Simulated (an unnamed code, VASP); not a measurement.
TiO2 in VASP and in the unnamed code

```xyz
3
Lattice="-0.0405 2.3968 2.3968 2.3968 -0.0405 2.3968 2.3563 2.3563 0.0000" Properties=species:S:1:pos:R:3 pbc="T T T"
Ti    0.0000    0.0000    0.0000
O     1.1782    1.1782    1.2075
O     3.5345    3.5345    3.5862
```

Change from the starting cell: shear_xy strain -3.4%.

Alike in both runs: task single point; functional HSE06; k mesh 6 × 6 × 6; no spin polarisation.

```csv
,VASP,unnamed code
version,VASP 6.6.1,unnamed code
potentials or method,"VASP PAW PBE potentials, release 64 (Ti_sv, O)","plane waves, PAW"
plane-wave cutoff (eV),520,420
occupations,"gaussian, width 0.01 eV",fixed
valence electrons in the cell,24,24
```

The unnamed code gave:

```
gap on the k mesh at the Fermi level (eV)                     : 2.63
pressure (GPa)                                                : -3.8
traceless stress, the component that is largest in VASP (GPa) : 1.31
rms of the force components (eV/Å)                            : 0.012
```

Problem. What did VASP give for the same quantities?

Solution. gap on the k mesh at the Fermi level (eV): 2.60; pressure (GPa): -2.8; traceless stress, the component that is largest in VASP (GPa): 1.38; rms of the force components (eV/Å): 0.008.

Atom by atom the forces differ by 0.004 eV/Å (rms over components). The unnamed code's warnings: stress exchange threshold loose, stress scf threshold loose.
